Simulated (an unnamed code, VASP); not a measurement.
**AgCl in VASP and in the unnamed code**

The input POSCAR:

```
AgCl
1.0
    0.0000000000      2.8008815000      2.7731500000
    2.7731500000      0.0000000000      2.7731500000
    2.7731500000      2.8008815000      0.0000000000
Ag Cl
1 1
Direct
    0.5000000000      0.5000000000      0.5000000000
    0.0000000000      0.0000000000      0.0000000000
```

Contents of INCAR.step1:

```
PREC = Accurate
ENCUT = 520
ISMEAR = 0
SIGMA = 0.05
LREAL = F
LASPH = T
NELM = 60
NBANDS = 16
GGA = PE
ALGO = Normal
EDIFF = 1E-4
LWAVE = T
LCHARG = F
```

INCAR.step2

```
PREC = Accurate
ENCUT = 520
EDIFF = 1E-7
ISMEAR = 0
SIGMA = 0.05
LREAL = F
LASPH = T
NELM = 60
ALGO = Normal
ISIF = 2
LWAVE = F
LCHARG = F
METAGGA = R2SCAN
LMIXTAU = T
NBANDS = 16
ISTART = 1
```

KPOINTS

```
Automatic mesh
0
Gamma
  8 8 8
```

Input for the unnamed code:

```yaml
crystal:
  lattice:
    - [0.0, 2.8008815, 2.77315]
    - [2.77315, 0.0, 2.77315]
    - [2.77315, 2.8008815, 0.0]
  atoms:
    - { symbol: Ag, position: [0.5, 0.5, 0.5] }
    - { symbol: Cl, position: [0.0, 0.0, 0.0] }
basis:
  ecutwfc: 500
kpoints:
  mp_grid: { grid: [8, 8, 8] }
hamiltonian:
  xc: r2scan
scf:
  occupations: { method: gaussian, width: 0.05 }
output:
  forces: true
  stress: true
  eigenvalues: true
```

Change from the starting cell: strain +0.0100 x Voigt [0, 1, 0, 0, 0, 0], atoms carried along.

Alike in both runs: task single point; functional r2SCAN; k mesh 8 × 8 × 8; occupations gaussian, width 0.05 eV; no spin polarisation.

|  | VASP | unnamed code |
| --- | --- | --- |
| version | VASP 6.6.1 | unnamed code |
| potentials or method | VASP PAW PBE potentials, release 64 (Ag, Cl) | scalar-relativistic, plane waves, PAW |
| plane-wave cutoff (eV) | 520 | 500 |
| valence electrons in the cell | 18 | 26 |

```tsv
	VASP	unnamed code	unnamed code less VASP
gap on the k mesh at the Fermi level (eV)	1.39	1.44	+0.053
least direct gap on the mesh (eV)	3.66	3.71	+0.045
pressure (GPa)	-0.6	-0.5	+0.08
traceless stress, the component that is largest in VASP (GPa)	-0.17	-0.17	-0.004
```

VASP's potentials were made for PBE, not for r2SCAN. With one functional, cell and mesh, what is left measures potentials, basis and numerics. VASP's potentials hold 18 valence electrons a cell and the unnamed code's 26, so a difference there can come from the potentials and not from the codes.

How long it took:

|  | VASP | unnamed code |
| --- | --- | --- |
| wall time | not given | 6.8 s |
| run on | 1 core | 1 thread |
| processor | Intel Xeon 8259CL | virtual AMD Turin (Zen 5) |
| launch command | `mpirun -np 1 vasp_std > vasp.out` | `dft run input.yaml --threads 1 --pin off --max-ram 2560MiB --backend cpu --events-out ev --progress --plain --runs-dir out` |

Each run was timed once on a host shared with other jobs, which can slow it. A time includes anything else that the run computed. The unnamed code was a development build.
